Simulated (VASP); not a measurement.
# W16S in VASP: notebook

The runs below take W16S through single point, with PBE.

All numbers are computed with VASP 6.6.1; they aren't measurements. Logs are shortened: lines on timing, memory, paths and dates and some standing lists are left out, and cuts for length are marked.

**1. The cell of the first run**

The cell holds a slab with vacuum, 17 atoms: a = 6.367 Å, b = 6.367 Å, c = 20.142 Å, α = 90.00°, β = 90.00°, γ = 90.00°.

**2. Single point, PBE**

File INCAR:

```
SYSTEM = W16S
PREC = Accurate
ENCUT = 520
EDIFF = 1E-7
ISMEAR = 0
SIGMA = 0.1
LREAL = Auto
LASPH = .TRUE.
NELM = 60
ALGO = Fast
ISIF = 2
LWAVE = .FALSE.
LCHARG = .FALSE.
LDIPOL = .TRUE.
IDIPOL = 3
DIPOL = 0.5 0.5 0.329
GGA = PE
NBANDS = 129
```

File KPOINTS:

```
regular mesh
0
G
  4 4 1
  0 0 0
```

File POSCAR:

```
W16S
1.0
    6.3671172886      0.0000000000      0.0000000000
    0.0000000000      6.3671172886      0.0000000000
    0.0000000000      0.0000000000     20.1423120279
W S
16 1
Direct
    0.2500000000      0.2500000000      0.1985869345
    0.2500000000      0.7500000000      0.1985869345
    0.7500000000      0.2500000000      0.1985869345
    0.7500000000      0.7500000000      0.1985869345
    0.0000000000      0.0000000000      0.2776135786
    0.0000000000      0.5000000000      0.2776135786
    0.5000000000      0.0000000000      0.2776135786
    0.5000000000      0.5000000000      0.2776135786
    0.2500000000      0.2500000000      0.3599329425
    0.2500000000      0.7500000000      0.3599329425
    0.7500000000      0.2500000000      0.3599329425
    0.7500000000      0.7500000000      0.3599329425
    0.0000000000      0.0000000000      0.4290625632
    0.0000000000      0.5000000000      0.4290625632
    0.5000000000      0.0000000000      0.4290625632
    0.5000000000      0.5000000000      0.4290625632
    0.0625000000      0.1250000000      0.5297304146
```

Potentials or basis: VASP PAW PBE potentials, release 64 (W_sv, S).

Command:

```console
$ cat potpaw_PBE.64/W_sv/POTCAR potpaw_PBE.64/S/POTCAR > POTCAR
$ mpirun -np 1 vasp_std > vasp.out
```

OUTCAR:

```text
SYSTEM = W16S
   PREC = Accurate
   ENCUT = 520
   EDIFF = 1E-7
   ISMEAR = 0
   LREAL = Auto
   LASPH = .TRUE.
   NELM = 60
   ISIF = 2
   GGA = PE

 ion  position               nearest neighbor table
   1  0.250  0.250  0.199-   5 2.76   6 2.76   7 2.76   8 2.76   2 3.18   3 3.18   2 3.18   3 3.18
                             9 3.25
   2  0.250  0.750  0.199-   5 2.76   6 2.76   7 2.76   8 2.76   1 3.18   4 3.18   1 3.18   4 3.18
                            10 3.25
   3  0.750  0.250  0.199-   5 2.76   6 2.76   7 2.76   8 2.76   1 3.18   4 3.18   4 3.18   1 3.18
                            11 3.25
   4  0.750  0.750  0.199-   5 2.76   6 2.76   7 2.76   8 2.76   2 3.18   3 3.18   3 3.18   2 3.18
                            12 3.25
   5  0.000  0.000  0.278-   1 2.76   2 2.76   3 2.76   4 2.76   9 2.80  10 2.80  11 2.80  12 2.80
                            13 3.05   7 3.18   6 3.18   6 3.18   7 3.18
   6  0.000  0.500  0.278-   1 2.76   2 2.76   3 2.76   4 2.76   9 2.80  10 2.80  11 2.80  12 2.80
                            14 3.05   8 3.18   5 3.18   5 3.18   8 3.18
   7  0.500  0.000  0.278-   1 2.76   2 2.76   3 2.76   4 2.76   9 2.80  10 2.80  11 2.80  12 2.80
                            15 3.05   8 3.18   5 3.18   8 3.18   5 3.18
   8  0.500  0.500  0.278-   1 2.76   2 2.76   3 2.76   4 2.76   9 2.80  10 2.80  11 2.80  12 2.80
                            16 3.05   7 3.18   6 3.18   7 3.18   6 3.18
   9  0.250  0.250  0.360-  13 2.65  14 2.65  15 2.65  16 2.65   5 2.80   6 2.80   7 2.80   8 2.80
                            10 3.18  11 3.18  10 3.18  11 3.18   1 3.25
  10  0.250  0.750  0.360-  13 2.65  14 2.65  15 2.65  16 2.65   5 2.80   6 2.80   7 2.80   8 2.80
                             9 3.18  12 3.18   9 3.18  12 3.18   2 3.25
  11  0.750  0.250  0.360-  13 2.65  14 2.65  15 2.65  16 2.65   5 2.80   6 2.80   7 2.80   8 2.80
                             9 3.18  12 3.18  12 3.18   9 3.18   3 3.25
  12  0.750  0.750  0.360-  13 2.65  14 2.65  15 2.65  16 2.65   5 2.80   6 2.80   7 2.80   8 2.80
                            10 3.18  11 3.18  11 3.18  10 3.18   4 3.25
  13  0.000  0.000  0.429-  17 2.21  10 2.65  11 2.65  12 2.65   9 2.65   5 3.05  15 3.18  14 3.18
                            14 3.18  15 3.18
  14  0.000  0.500  0.429-   9 2.65  10 2.65  11 2.65  12 2.65   6 3.05  13 3.18  16 3.18  13 3.18
                            16 3.18
  15  0.500  0.000  0.429-   9 2.65  10 2.65  11 2.65  12 2.65   7 3.05  13 3.18  16 3.18  16 3.18
                            13 3.18
  16  0.500  0.500  0.429-   9 2.65  10 2.65  11 2.65  12 2.65   8 3.05  14 3.18  15 3.18  15 3.18
                            14 3.18
  17  0.062  0.125  0.530-  13 2.21

  LATTYP: Found a simple tetragonal cell.
 ALAT       =     6.3671172886
 C/A-ratio  =     3.1634900246

  Lattice vectors:

 A1 = (   6.3671172886,   0.0000000000,   0.0000000000)
 A2 = (   0.0000000000,   6.3671172886,   0.0000000000)
 A3 = (   0.0000000000,   0.0000000000,  20.1423120279)

Analysis of symmetry for initial positions (statically):
[... 163 lines left out ...]
  Thomas-Fermi vector in A             =   2.208921
   LORBIT       =      0    0 simple, 1 ext, 2 COOP (PROOUT), +10 PAW based schemes
   GGA     = PE    functional components
   LHFCALC =     F    Hartree Fock is set to
   AEXX    =    0.0000 exact exchange contribution
   IVDW    =     0    specifies the selected vdW correction
   LEPSILON=     F    determine dielectric tensor
   LRPA    =     F    only Hartree local field effects (RPA)
 non-spin polarized calculation
 RMM-DIIS sequential band-by-band and
 Gauss-broadening in eV      SIGMA  =   0.10
  energy-cutoff  :      520.00
  volume of cell :      816.57
 maximum number of plane-waves:     22040
   NGX = 23   NGY = 23   NGZ = 75

 dipolmoment           0.000000      0.000000     -0.069462 electrons x Angstroem

 number of electron     229.9999967 magnetization

 dipolmoment           0.000000      0.000000      0.138947 electrons x Angstroem

 Free energy of the ion-electron system (eV)
  ---------------------------------------------------
  ext. energy  EPLUGINS =         0.00000000
  ---------------------------------------------------
  free energy    TOTEN  =      -192.29337544 eV

  energy without entropy =     -192.16200853  energy(sigma->0) =     -192.22769199

 E-fermi :   0.7554     XC(G=0):  -5.6557

 val. band max:        0.7479807413   @ k =   0.5000   0.5000   0.0000
 cond. band min:       0.7616655009   @ k =   0.0000   0.2500   0.0000
 fundamental gap:      0.0136847596
 Fermi energy:         0.7554239851

 k-point     1 :       0.0000    0.0000    0.0000
  band No.  band energies     occupation
      1     -73.1310      2.00000
      2     -73.0710      2.00000
      3     -73.0648      2.00000
      4     -73.0631      2.00000
      5     -73.0562      2.00000
      6     -73.0533      2.00000
[... 1289 lines left out ...]
    126       2.1696      0.00000
    127       2.2782      0.00000
 [bands above 127 left out]

------------------------ aborting loop because EDIFF is reached ----------------------------------------

 vacuum level on the upper side and lower side of the slab       (xc-potential included)         0.214        -0.413

  FORCE on cell =-STRESS in cart. coord.  units (eV):
  Direction    XX          YY          ZZ          XY          YZ          ZX
  --------------------------------------------------------------------------------------
  -------------------------------------------------------------------------------------
  Total      -21.8437630    -22.7661624     -9.5881046      0.6402235      1.5470535      0.6763615
  in kB      -42.8590973    -44.6689138    -18.8125786      1.2561664      3.0354346      1.3270719
  external PRESSURE =     -35.4468632 kB  Pullay stress =       0.0000000 kB

 VOLUME and BASIS-vectors are now :
 -----------------------------------------------------------------------------
  energy-cutoff  :      520.00
  volume of cell :      816.57
      direct lattice vectors                 reciprocal lattice vectors
     6.367117289  0.000000000  0.000000000     0.157056947  0.000000000  0.000000000
     0.000000000  6.367117289  0.000000000     0.000000000  0.157056947  0.000000000
     0.000000000  0.000000000 20.142312028     0.000000000  0.000000000  0.049646734

 POSITION                                       TOTAL-FORCE (eV/Angst)
 -----------------------------------------------------------------------------------
      1.59178      1.59178      4.00000         0.028102      0.018827      2.095598
      1.59178      4.77534      4.00000         0.030987     -0.015570      2.075485
      4.77534      1.59178      4.00000        -0.016401      0.017638      2.094677
      4.77534      4.77534      4.00000        -0.051565     -0.039351      2.068644
      0.00000      0.00000      5.59178        -0.011528     -0.007586     -2.249685
      0.00000      3.18356      5.59178        -0.005389      0.018563     -2.031277
[... 9 lines left out ...]
      3.18356      3.18356      8.64231        -0.067173     -0.098194     -0.162270
      0.39794      0.79589     10.67000         0.235559      0.594564     -0.008441
 -----------------------------------------------------------------------------------
    total drift:                               -0.000014      0.000017      0.009603

  FREE ENERGIE OF THE ION-ELECTRON SYSTEM (eV)
  ---------------------------------------------------
  free  energy   TOTEN  =      -192.2933754396 eV

  energy  without entropy=     -192.1620085334  energy(sigma->0) =     -192.22769199

 vacuum level on the upper side and lower side of the slab         5.444         4.798
```

OSZICAR:

```text
N       E                     dE             d eps       ncg     rms          rms(c)
DAV:   1     0.291261142912E+04    0.29126E+04   -0.14210E+05  3300   0.168E+03
DAV:   2    -0.544853801977E+02   -0.29671E+04   -0.29284E+04  2910   0.523E+02
DAV:   3    -0.199812364052E+03   -0.14533E+03   -0.14094E+03  3190   0.110E+02
[... 30 lines left out ...]
RMM:  34    -0.192293373269E+03   -0.42525E-05   -0.43718E-07  1487   0.551E-04    0.443E-04
RMM:  35    -0.192293374922E+03   -0.16530E-05   -0.20836E-07  1217   0.416E-04    0.215E-04
RMM:  36    -0.192293375313E+03   -0.39080E-06   -0.11250E-07  1376   0.370E-04    0.201E-04
RMM:  37    -0.192293375429E+03   -0.11578E-06   -0.67024E-08   914   0.280E-04    0.619E-05
RMM:  38    -0.192293375440E+03   -0.10867E-07   -0.36336E-08   760   0.242E-04
   1 F= -.19229338E+03 E0= -.19222769E+03  d E =-.131367E+00
```

stdout:

```text
POSCAR found type information on POSCAR W S
 POSCAR found :  2 types and      17 ions
 scaLAPACK will be used
 LDA part: xc-table for (Slater+PW92), standard interpolation
 POSCAR, INCAR and KPOINTS ok, starting setup
 FFT: planning ... GRIDC
 FFT: planning ... GRID_SOFT
 FFT: planning ... GRID
 WAVECAR not read
 entering main loop
WARNING in EDDRMM: call to ZHEGV failed, returncode =   8  4    119
WARNING in EDDRMM: call to ZHEGV failed, returncode =   6  3    123
```

Run time: 45 min. Hardware: 1 thread of AMD EPYC 9755, shared host; peak memory 1 GiB.

Results:

| Item | Value |
| --- | --- |
| Free energy | -192.2934 eV |
| Largest force | 2.417 eV/Å |
| Band gap on the k mesh | zero (bands 115 and 116 overlap by 0.23 eV) |

Forces on the atoms (eV/Å):
```
W    0.028  0.019  2.096
W    0.031 -0.016  2.075
W   -0.016  0.018  2.095
W   -0.052 -0.039  2.069
W   -0.012 -0.008 -2.250
W   -0.005  0.019 -2.031
W    0.014 -0.011 -2.074
W    0.034  0.050 -2.416
W    0.443  0.373 -0.743
W    0.564 -0.403 -0.308
W   -0.402  0.373 -0.454
W   -0.786 -0.637 -0.349
W   -0.258 -0.157  1.763
W    0.142 -0.124  0.667
W    0.107  0.046  0.031
W   -0.067 -0.098 -0.162
S    0.236  0.595 -0.008
```

Caveat: spin-orbit coupling is left out, which moves the levels of the heavy elements.

**3. Single point, PBE**

File INCAR:

```
ALGO = Fast
DIPOL = 0.5 0.5 0.328
EDIFF = 1E-7
ENCUT = 520
GGA = PE
IDIPOL = 3
ISIF = 2
ISMEAR = 0
LASPH = True
LCHARG = False
LDIPOL = True
LREAL = Auto
LWAVE = False
NBANDS = 129
NELM = 60
PREC = Accurate
SIGMA = 0.1
```

File KPOINTS:

```
k-points
0
Gamma
  4 4 1
```

Changes to POSCAR since step 2:

```diff
@@ -24,2 +24,2 @@
     0.5000000000      0.5000000000      0.4290625632
-    0.0625000000      0.1250000000      0.5297304146
+    0.0625000000      0.1875000000      0.5212522739
```

Potentials or basis: VASP PAW PBE potentials, release 64 (W_sv, S).

Command:

```console
$ cat potpaw_PBE.64/W_sv/POTCAR potpaw_PBE.64/S/POTCAR > POTCAR
$ mpirun -np 1 vasp_std > vasp.out
```

Wall time 79 min (1 thread of Oxide Virtual Turin-like, shared host); peak memory 1 GiB.

It converged, with:

```
Free energy            : -192.6102 eV
Largest force          : 2.328 eV/Å
Band gap on the k mesh : zero (bands 115 and 116 overlap by 0.26 eV)
```

Forces on the atoms (eV/Å):
```
W    0.034  0.010  2.120
W    0.048 -0.013  2.061
W   -0.008  0.007  2.085
W   -0.067 -0.023  2.068
W   -0.012 -0.025 -2.155
W   -0.005  0.008 -2.049
W    0.007 -0.032 -2.121
W    0.040  0.058 -2.327
W    0.564  0.299 -0.820
W    0.567 -0.286 -0.256
W   -0.464  0.219 -0.532
W   -0.920 -0.464 -0.403
W   -0.315 -0.089  1.248
W    0.233 -0.540  1.264
W    0.108  0.069 -0.049
W   -0.050 -0.137 -0.154
S    0.241  0.940  0.018
```

Levels at points of the mesh, in eV from the Fermi level:
```tsv
k point	band 112	band 113	band 114	band 115	band 116	band 117	band 118	band 119	band 120	band 121
(0.00, 0.00, 0.00)	-0.20	-0.11	-0.04	0.19	0.40	0.41	0.73	0.84	0.94	0.98
(0.50, 0.00, 0.00)	-0.21	-0.18	-0.13	-0.12	-0.03	-0.01	0.26	0.71	0.78	0.79
(0.00, 0.50, 0.00)	-0.19	-0.16	-0.13	-0.12	-0.03	-0.03	0.63	0.68	0.79	0.80
(0.50, 0.50, 0.00)	-0.65	-0.15	-0.11	-0.05	-0.03	-0.01	-0.01	0.07	0.27	0.43
```

Caveat: spin-orbit coupling is left out, which moves the levels of the heavy elements.
